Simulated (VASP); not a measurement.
# Al2Cu (I4/mcm) in VASP: notebook

Runs on Al2Cu. Level: PBEsol. Tasks: single point.

Program: VASP 6.6.1. These are calculated values, not measurements. Logs are shortened: lines on timing, memory, paths and dates and some standing lists are left out, and cuts for length are marked.

### Step 1. The cell of the first run

The structure is tetragonal, space group I4/mcm (No. 140). The conventional cell has a = 5.873 Å, b = 5.873 Å, c = 4.731 Å, α = 90.00°, β = 90.00°, γ = 90.00°. Al (site symmetry m2m) has 4 Cu at 2.51 Å and 11 Al at 2.65 to 3.12 Å within 3.3 Å. Within 3.1 Å of Cu (site symmetry 422) lie 2 Cu at 2.37 Å and 8 Al at 2.51 Å.

### Step 2. Single point, PBEsol

Input file INCAR:

```
SYSTEM = Al2Cu
PREC = Accurate
ENCUT = 520
EDIFF = 1E-6
ISMEAR = 0
SIGMA = 0.15
LREAL = .FALSE.
LASPH = .TRUE.
NELM = 100
ALGO = Fast
ISIF = 2
LWAVE = .FALSE.
LCHARG = .TRUE.
GGA = PS
LELF = .TRUE.
LVHAR = .TRUE.
NBANDS = 26
```

Input file KPOINTS:

```
regular mesh
0
G
  10 10 10
  0 0 0
```

Input file POSCAR:

```
Al2Cu
1.0
   -2.9366000000      2.9366000000      2.3655500000
    2.9366000000     -2.9366000000      2.3655500000
    2.9366000000      2.9366000000     -2.3655500000
Al Cu
4 2
Direct
    0.1593210787      0.6593210787      0.8186421574
    0.6593210787      0.8406789213      0.5000000000
    0.8406789213      0.3406789213      0.1813578426
    0.3406789213      0.1593210787      0.5000000000
    0.7500000000      0.7500000000      0.0000000000
    0.2500000000      0.2500000000      0.0000000000
```

Potentials or basis: VASP PAW PBE potentials, release 64 (Al, Cu).

Launch:

```sh
$ cat potpaw_PBE.64/Al/POTCAR potpaw_PBE.64/Cu/POTCAR > POTCAR
$ mpirun -np 1 vasp_std > vasp.out
```

OUTCAR:

```text
SYSTEM = Al2Cu
   PREC = Accurate
   ENCUT = 520
   EDIFF = 1E-6
   ISMEAR = 0
   LREAL = .FALSE.
   LASPH = .TRUE.
   NELM = 100
   ISIF = 2
   GGA = PS

 ion  position               nearest neighbor table
   1  0.159  0.659  0.819-   5 2.51   6 2.51   5 2.51   6 2.51   3 2.65   3 2.80   3 2.80   4 3.02
                             2 3.02   2 3.02   4 3.02   4 3.12   2 3.12   2 3.12   4 3.12
   2  0.659  0.841  0.500-   6 2.51   5 2.51   5 2.51   6 2.51   4 2.65   4 2.80   4 2.80   3 3.02
                             1 3.02   1 3.02   3 3.02   1 3.12   3 3.12   1 3.12   3 3.12
   3  0.841  0.341  0.181-   5 2.51   6 2.51   5 2.51   6 2.51   1 2.65   1 2.80   1 2.80   2 3.02
                             4 3.02   4 3.02   2 3.02   4 3.12   2 3.12   4 3.12   2 3.12
   4  0.341  0.159  0.500-   5 2.51   6 2.51   6 2.51   5 2.51   2 2.65   2 2.80   2 2.80   3 3.02
                             1 3.02   1 3.02   3 3.02   1 3.12   3 3.12   3 3.12   1 3.12
   5  0.750  0.750  0.000-   6 2.37   6 2.37   4 2.51   2 2.51   4 2.51   2 2.51   1 2.51   3 2.51
                             3 2.51   1 2.51
   6  0.250  0.250  0.000-   5 2.37   5 2.37   2 2.51   4 2.51   2 2.51   4 2.51   3 2.51   1 2.51
                             1 2.51   3 2.51

  LATTYP: Found a body centered tetragonal cell.
 ALAT       =     5.8732000000
 C/A-ratio  =     0.8055404209

  Lattice vectors:

 A1 = (  -2.9366000000,   2.9366000000,   2.3655500000)
 A2 = (   2.9366000000,  -2.9366000000,   2.3655500000)
 A3 = (   2.9366000000,   2.9366000000,  -2.3655500000)

Analysis of symmetry for initial positions (statically):
=====================================================================
 Subroutine PRICEL returns:
 Original cell was already a primitive cell.

 Routine SETGRP: Setting up the symmetry group for a
 body centered tetragonal supercell.

 Subroutine GETGRP returns: Found 16 space group operations
 (whereof  8 operations were pure point group operations)
 out of a pool of 16 trial point group operations.

The static configuration has the point symmetry C_4h.
 The point group associated with its full space group is D_4h.

Analysis of symmetry for dynamics (positions and initial velocities):
=====================================================================
 Subroutine PRICEL returns:
 Original cell was already a primitive cell.

 Routine SETGRP: Setting up the symmetry group for a
 body centered tetragonal supercell.

 Subroutine GETGRP returns: Found 16 space group operations
 (whereof  8 operations were pure point group operations)
 out of a pool of 16 trial point group operations.

The dynamic configuration has the point symmetry C_4h.
 The point group associated with its full space group is D_4h.

 Subroutine INISYM returns: Found 16 space group operations
 (whereof  8 operations are pure point group operations),
 and found     1 'primitive' translations

----------------------------------------------------------------------------------------

                                     Primitive cell

  volume of cell :      81.5984

  direct lattice vectors                    reciprocal lattice vectors
    -2.936600000  2.936600000  2.365550000     0.000000000  0.170264932  0.211367335
     2.936600000 -2.936600000  2.365550000     0.170264932  0.000000000  0.211367335
     2.936600000  2.936600000 -2.365550000     0.170264932  0.170264932  0.000000000

  length of vectors
     4.779442010  4.779442010  4.779442010     0.271415360  0.271415360  0.240790976

  position of ions in fractional coordinates (direct lattice)
     0.159321079  0.659321079  0.818642157
     0.659321079  0.840678921  0.500000000
     0.840678921  0.340678921  0.181357843
     0.340678921  0.159321079  0.500000000
     0.750000000  0.750000000  0.000000000
     0.250000000  0.250000000  0.000000000

  ion indices of the primitive-cell ions
   primitive index   ion index
                 1           1
                 2           2
                 3           3
                 4           4
                 5           5
                 6           6

----------------------------------------------------------------------------------------

 KPOINTS: regular mesh

Automatic generation of k-mesh.
 Grid dimensions read from file:
 generate k-points for:   10   10   10

 Generating k-lattice:

  Cartesian coordinates                     Fractional coordinates (reciprocal lattice)
     0.000000000  0.017026493  0.021136734     0.100000000  0.000000000 -0.000000000
     0.017026493  0.000000000  0.021136734     0.000000000  0.100000000 -0.000000000
     0.017026493  0.017026493  0.000000000     0.000000000  0.000000000  0.100000000

  Length of vectors
     0.027141536  0.027141536  0.024079098

  Shift w.r.t. Gamma in fractional coordinates (k-lattice)
     0.000000000  0.000000000  0.000000000

 Subroutine IBZKPT returns following result:
 ===========================================

 Found    102 irreducible k-points:

 Following reciprocal coordinates:
            Coordinates               Weight
  0.000000  0.000000  0.000000      1.000000
  0.100000  0.000000  0.000000      8.000000
  0.200000  0.000000  0.000000      8.000000
  0.300000  0.000000 -0.000000      8.000000
  0.400000  0.000000 -0.000000      8.000000
  0.500000  0.000000  0.000000      4.000000
[... 16 lines left out ...]
  0.300000  0.300000 -0.000000      8.000000
  0.400000  0.300000 -0.000000     16.000000
 [... further k-points ...]
   k-points           NKPTS =    102   k-points in BZ     NKDIM =    102   number of bands    NBANDS=     26
   number of dos      NEDOS =    301   number of ions     NIONS =      6
   total plane-waves  NPLWV =  46656
   dimension x,y,z NGX =    36 NGY =   36 NGZ =   36
   dimension x,y,z NGXF=    72 NGYF=   72 NGZF=   72
   ions per type =               4   2
   NGX,Y,Z   is equivalent  to a cutoff of  12.52, 12.52, 12.52 a.u.
   NGXF,Y,Z  is equivalent  to a cutoff of  25.04, 25.04, 25.04 a.u.
 SYSTEM =  Al2Cu
   PREC   = accura    normal or accurate (medium, high low for compatibility)
   ISTART =      0    job   : 0-new  1-cont  2-samecut
   ICHARG =      2    charge: 1-file 2-atom 10-const
   ISPIN  =      1    spin polarized calculation?
   LNONCOLLINEAR =      F non collinear calculations
   LSORBIT =      F    spin-orbit coupling
   LASPH  =      T    aspherical Exc in radial PAW
   ENCUT  =  520.0 eV  38.22 Ry    6.18 a.u.   8.89  8.89  8.89*2*pi/ulx,y,z
   NELM   =    100;   NELMIN=  2; NELMDL= -5     # of ELM steps
   EDIFF  = 0.1E-05   stopping-criterion for ELM
   LREAL  =      F    real-space projection
   EDIFFG = 0.1E-04   stopping-criterion for IOM
   NSW    =      0    number of steps for IOM
   IBRION =     -1    ionic relax: 0-MD 1-quasi-New 2-CG
   NFREE  =      0    steps in history (QN), initial steepest desc. (CG)
   ISIF   =      2    stress and relaxation
   ISYM   =      2    0-nonsym 1-usesym 2-fastsym
   POTIM  = 0.5000    time-step for ionic-motion
   TEBEG  =    0.0;   TEEND  =   0.0 temperature during run
   PSTRESS=    0.0 pullay stress
   NELECT =      34.0000    total number of electrons
   NUPDOWN=      -1.0000    fix difference up-down
   EMIN   =  10.00;   EMAX   =-10.00  energy-range for DOS
   EFERMI =   0.00;   METHOD = LEGACY
   ISMEAR =     0;   SIGMA  =   0.15  broadening in eV -4-tet -1-fermi 0-gaus
   EFERMI_NEDOS =   21; number of points for ismear=-14 and -15
   IALGO  =     68    algorithm
   IMIX   =      4    mixing-type and parameters
     AMIX     =   0.40;   BMIX     =  1.00
     AMIX_MAG =   1.60;   BMIX_MAG =  1.00
  volume/ion in A,a.u.               =      13.60        91.78
  Fermi-wavevector in a.u.,A,eV,Ry     =   1.222758  2.310678 20.342581  1.495137
  Thomas-Fermi vector in A             =   2.357893
   LORBIT       =      0    0 simple, 1 ext, 2 COOP (PROOUT), +10 PAW based schemes
   GGA     = PS    functional components
   LHFCALC =     F    Hartree Fock is set to
   AEXX    =    0.0000 exact exchange contribution
   IVDW    =     0    specifies the selected vdW correction
   LEPSILON=     F    determine dielectric tensor
   LRPA    =     F    only Hartree local field effects (RPA)
 non-spin polarized calculation
 RMM-DIIS sequential band-by-band and
 Gauss-broadening in eV      SIGMA  =   0.15
  energy-cutoff  :      520.00
  volume of cell :       81.60
 maximum number of plane-waves:      2233
   NGX = 17   NGY = 17   NGZ = 17

 number of electron      34.0000024 magnetization

 Free energy of the ion-electron system (eV)
  ---------------------------------------------------
  ext. energy  EPLUGINS =         0.00000000
  ---------------------------------------------------
  free energy    TOTEN  =       -25.89990339 eV

  energy without entropy =      -25.88062326  energy(sigma->0) =      -25.89026333

 E-fermi :   8.9449     XC(G=0): -11.3405

 val. band max:        8.9408892712   @ k =   0.5000   0.4000  -0.0000
 cond. band min:       8.9459092172   @ k =  -0.2000   0.4000   0.1000
 fundamental gap:      0.0050199460
 Fermi energy:         8.9448935102

 k-point     1 :       0.0000    0.0000    0.0000
  band No.  band energies     occupation
      1      -2.4849      2.00000
      2       3.1682      2.00000
      3       3.3394      2.00000
      4       3.3394      2.00000
      5       3.3509      2.00000
      6       4.3515      2.00000
[... 18 lines left out ...]
     25      14.5365      0.00000
     26      15.4724      0.00000

 k-point     2 :       0.1000    0.0000    0.0000
  band No.  band energies     occupation
      1      -2.3736      2.00000
      2       3.1618      2.00000
      3       3.3188      2.00000
      4       3.3367      2.00000
      5       3.3799      2.00000
      6       4.3337      2.00000
[... 18 lines left out ...]
     25      14.6629      0.00000
     26      15.4708      0.00000

 k-point     3 :       0.2000    0.0000    0.0000
  band No.  band energies     occupation
      1      -2.0412      2.00000
      2       3.1409      2.00000
      3       3.1524      2.00000
      4       3.3277      2.00000
      5       3.4585      2.00000
      6       4.2680      2.00000
[... 18 lines left out ...]
     25      15.0552      0.00000
     26      15.6504      0.00000

 k-point     4 :       0.3000    0.0000   -0.0000
  band No.  band energies     occupation
      1      -1.4922      2.00000
      2       2.4252      2.00000
      3       3.1481      2.00000
      4       3.3067      2.00000
      5       3.5597      2.00000
      6       4.1342      2.00000
[... 18 lines left out ...]
     25      15.7647      0.00000
     26      16.2171      0.00000

 k-point     5 :       0.4000    0.0000   -0.0000
  band No.  band energies     occupation
      1      -0.7353      2.00000
      2       1.3095      2.00000
      3       3.1711      2.00000
      4       3.2685      2.00000
      5       3.6510      2.00000
      6       3.9476      2.00000
[... 18 lines left out ...]
     25      15.5766      0.00000
     26      16.0226      0.00000

 k-point     6 :       0.5000    0.0000    0.0000
  band No.  band energies     occupation
      1       0.2121      2.00000
      2       0.2121      2.00000
      3       3.2173      2.00000
      4       3.2173      2.00000
      5       3.7637      2.00000
      6       3.7637      2.00000
[... 427 lines left out ...]
 k-point    21 :      -0.3000    0.2000    0.0000
  band No.  band energies     occupation
      1      -1.8543      2.00000
      2       2.0903      2.00000
      3       3.1917      2.00000
      4       3.4103      2.00000
      5       3.4753      2.00000
      6       4.1113      2.00000
[... 18 lines left out ...]
     25      13.5713      0.00000
     26      17.5877      0.00000

 k-point    22 :      -0.2000    0.2000    0.0000
  band No.  band energies     occupation
      1      -2.1372      2.00000
      2       2.4685      2.00000
      3       3.2711      2.00000
      4       3.3610      2.00000
      5       3.4442      2.00000
      6       4.1958      2.00000
[... 18 lines left out ...]
     25      12.8018      0.00000
     26      18.1477      0.00000

 k-point    23 :       0.3000    0.3000   -0.0000
  band No.  band energies     occupation
      1       0.6145      2.00000
      2       0.9256      2.00000
      3       1.0140      2.00000
      4       3.1552      2.00000
      5       3.9750      2.00000
      6       3.9756      2.00000
[... 18 lines left out ...]
     25      15.4970      0.00000
     26      16.5190      0.00000

 k-point    24 :       0.4000    0.3000   -0.0000
  band No.  band energies     occupation
      1       0.0093      2.00000
      2       0.8289      2.00000
      3       1.6473      2.00000
      4       3.2516      2.00000
      5       3.7625      2.00000
      6       3.9253      2.00000
[... 18 lines left out ...]
     25      16.3509      0.00000
     26      16.4033      0.00000

 [... further k-points ...]

------------------------ aborting loop because EDIFF is reached ----------------------------------------

  FORCE on cell =-STRESS in cart. coord.  units (eV):
  Direction    XX          YY          ZZ          XY          YZ          ZX
  --------------------------------------------------------------------------------------
  -------------------------------------------------------------------------------------
  Total        3.6613079      3.6613079      3.7035106      0.0000000      0.0000000      0.0000000
  in kB       71.8894438     71.8894438     72.7180901      0.0000000      0.0000000      0.0000000
  external PRESSURE =      72.1656592 kB  Pullay stress =       0.0000000 kB

 VOLUME and BASIS-vectors are now :
 -----------------------------------------------------------------------------
  energy-cutoff  :      520.00
  volume of cell :       81.60
      direct lattice vectors                 reciprocal lattice vectors
    -2.936600000  2.936600000  2.365550000     0.000000000  0.170264932  0.211367335
     2.936600000 -2.936600000  2.365550000     0.170264932  0.000000000  0.211367335
     2.936600000  2.936600000 -2.365550000     0.170264932  0.170264932  0.000000000

 POSITION                                       TOTAL-FORCE (eV/Angst)
 -----------------------------------------------------------------------------------
      3.87232      0.93572      0.00000        -0.039136     -0.039136     -0.000000
      2.00088      0.93572      2.36555         0.039136     -0.039136     -0.000000
     -0.93572      2.00088      2.36555         0.039136      0.039136      0.000000
      0.93572      2.00088      0.00000        -0.039136      0.039136      0.000000
      0.00000      0.00000      3.54832         0.000000      0.000000      0.000000
      0.00000      0.00000      1.18277         0.000000      0.000000      0.000000
 -----------------------------------------------------------------------------------
    total drift:                                0.000000      0.000000      0.000000

  FREE ENERGIE OF THE ION-ELECTRON SYSTEM (eV)
  ---------------------------------------------------
  free  energy   TOTEN  =       -25.8999033927 eV

  energy  without entropy=      -25.8806232628  energy(sigma->0) =      -25.89026333
```

It took 2.3 min on 1 thread of Intel Xeon Platinum 8559C (Emerald Rapids), shared host; peak memory 0.32 GiB.

What came out:

| Quantity | Value |
| --- | --- |
| Free energy | -25.8999 eV |
| Pressure | 7.2 GPa |
| Largest force | 0.055 eV/Å |
| Band gap on the k mesh | zero (bands 17 and 18 overlap by 4.60 eV) |

Forces on the atoms (eV/Å):
```
Al  -0.039 -0.039  0.000
Al   0.039 -0.039  0.000
Al   0.039  0.039  0.000
Al  -0.039  0.039  0.000
Cu   0.000  0.000  0.000
Cu   0.000  0.000  0.000
```

Caveat: the cell stands under pressure; the PAW data sets were made with another functional, which shifts forces and pressure a little.

### Step 3. Single point, PBEsol

Input file INCAR:

```
  PREC = Accurate
  ENCUT = 520
  EDIFF = 1E-6
  ISMEAR = 0
  SIGMA = 0.15
  LREAL = False
  LASPH = True
  NELM = 60
  ALGO = Fast
  ISIF = 2
  LWAVE = False
  LCHARG = False
  GGA = PS
  NBANDS = 26
```

Input file KPOINTS:

```
Automatic mesh
0
Gamma
  10 10 10
```

POSCAR: that of step 2 with these lines changed.

```diff
@@ -2,5 +2,5 @@
 1.0
-   -2.9366000000      2.9366000000      2.3655500000
-    2.9366000000     -2.9366000000      2.3655500000
-    2.9366000000      2.9366000000     -2.3655500000
+   -2.8766500000      2.8766500000      2.4621000000
+    2.8766500000     -2.8766500000      2.4621000000
+    2.8766500000      2.8766500000     -2.4621000000
 Al Cu
```

Potentials or basis: VASP PAW PBE potentials, release 64 (Al, Cu).

Launch:

```sh
$ cat potpaw_PBE.64/Al/POTCAR potpaw_PBE.64/Cu/POTCAR > POTCAR
$ mpirun -np 1 vasp_std > vasp.out
```

It took 2.2 min on 1 thread of Intel Xeon Platinum 8559C (Emerald Rapids), shared host; peak memory 0.32 GiB.

The run converged. Its results:

* Free energy: -25.7949 eV
* Pressure: 8.7 GPa
* Largest force: 0.180 eV/Å
* Band gap on the k mesh: zero (bands 17 and 18 overlap by 3.99 eV)

Forces in eV/Å, atoms in the order of the input:
```
Al   0.127  0.127  0.000
Al  -0.127  0.127  0.000
Al  -0.127 -0.127  0.000
Al   0.127 -0.127  0.000
Cu   0.000  0.000  0.000
Cu   0.000  0.000  0.000
```

Stress tensor (GPa, compression positive):
```
11.77  0.00  0.00
 0.00 11.77  0.00
 0.00  0.00  2.55
```

Levels at points of the mesh, in eV from the Fermi level:
```tsv
k point	band 14	band 15	band 16	band 17	band 18	band 19	band 20	band 21
(0.00, 0.00, 0.00)	-1.95	-1.73	-1.54	-1.54	-1.13	-0.03	0.07	1.25
(0.50, 0.00, 0.00)	-3.24	-2.72	-2.72	0.45	0.45	3.72	3.72	4.82
(0.50, 0.50, 0.00)	-3.30	-1.50	-1.27	-1.05	-0.66	1.29	1.85	4.81
(0.50, 0.50, 0.50)	-3.65	-3.49	-2.17	2.43	2.92	2.92	3.70	4.28
```

Caveat: the stress differs along the axes, from 3 to 12 GPa; the PAW data sets were made with another functional, which shifts forces and pressure a little.

[end of part 1 of 3]

The gap in the log of VASP goes by the Fermi energy; the results here count the filled bands.